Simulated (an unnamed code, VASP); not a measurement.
Two plane-wave programs on MgO

File INCAR:

```
SYSTEM = MgO
ALGO = Normal
DIPOL = 0.5 0.5 0.500
EDIFF = 1E-6
ENCUT = 520
GGA = CA
GGA_COMPAT = .False.
IDIPOL = 3
ISIF = 2
ISMEAR = 0
LASPH = .True.
LCHARG = .False.
LDIPOL = .True.
LREAL = .False.
LWAVE = .False.
NBANDS = 11
NELM = 120
NELMDL = -8
PREC = Accurate
SIGMA = 0.02
```

KPOINTS

```
k-points
0
Gamma
  9 9 1
  0 0 0
```

File POSCAR:

```
MgO
1.0
    3.3330000000      0.0000000000      0.0000000000
   -1.6665000000      2.8864626708      0.0000000000
    0.0000000000      0.0000000000     28.0000000000
Mg O
1 1
Direct
    0.3333333333      0.6666666667      0.5127500000
    0.6666666667      0.3333333333      0.4872500000
```

Input for the unnamed code:

```yaml
crystal:
  lattice:
    - [3.333, 0.0, 0.0]
    - [-1.6665, 2.8864626708, 0.0]
    - [0.0, 0.0, 28.0]
  atoms:
    - { symbol: Mg, position: [0.3333333333, 0.6666666667, 0.51275] }
    - { symbol: O, position: [0.6666666667, 0.3333333333, 0.48725] }
  periodic: [true, true, false]
basis:
  ecutwfc: 420
kpoints:
  mp_grid: { grid: [9, 9, 1] }
hamiltonian:
  xc: lda
scf:
  occupations: { method: gaussian, width: 0.02 }
output:
  forces: true
  stress: true
  eigenvalues: true
```

Alike in both runs: task single point; functional LDA; k mesh 9 × 9 × 1; occupations gaussian, width 0.02 eV; no spin polarisation.

```csv
,VASP,unnamed code
version,VASP 6.6.1,unnamed code
potentials or method,"VASP PAW LDA potentials, release 64 (Mg, O), cutoff 520 eV","scalar-relativistic, plane waves, PAW"
valence electrons in the cell,8,16
```

```tsv
	VASP	unnamed code	unnamed code less VASP
gap on the k mesh at the Fermi level (eV)	1.17	1.19	+0.020
least direct gap on the mesh (eV)	1.17	1.19	+0.020
rms of the force components (eV/Å)	2.162	2.139	-0.0229
```

LDA's correlation is that of Perdew and Zunger in VASP and of Perdew and Wang (1992) in the unnamed code. Atom by atom the forces differ by 0.023 eV/Å (rms over components). VASP's potentials hold 8 valence electrons a cell and the unnamed code's 16, so a difference there can come from the potentials and not from the codes.

Time and hardware:

|  | unnamed code | VASP |
| --- | --- | --- |
| wall time | 0.71 s | not given |
| run on | 4 threads | 1 core |
| processor | Intel Xeon 6975P-C (Granite Rapids) | Intel Xeon 6975P-C (Granite Rapids) |
| launch command | `dft run input.yaml --threads 4 --pin off --max-ram 12288MiB --backend cpu --events-out ev --progress --plain --runs-dir out` | `mpirun -np 1 vasp_std > vasp.out` |

Each run was timed once on a host shared with other jobs, which can slow it. A time includes anything else that the run computed. The unnamed code was a development build.
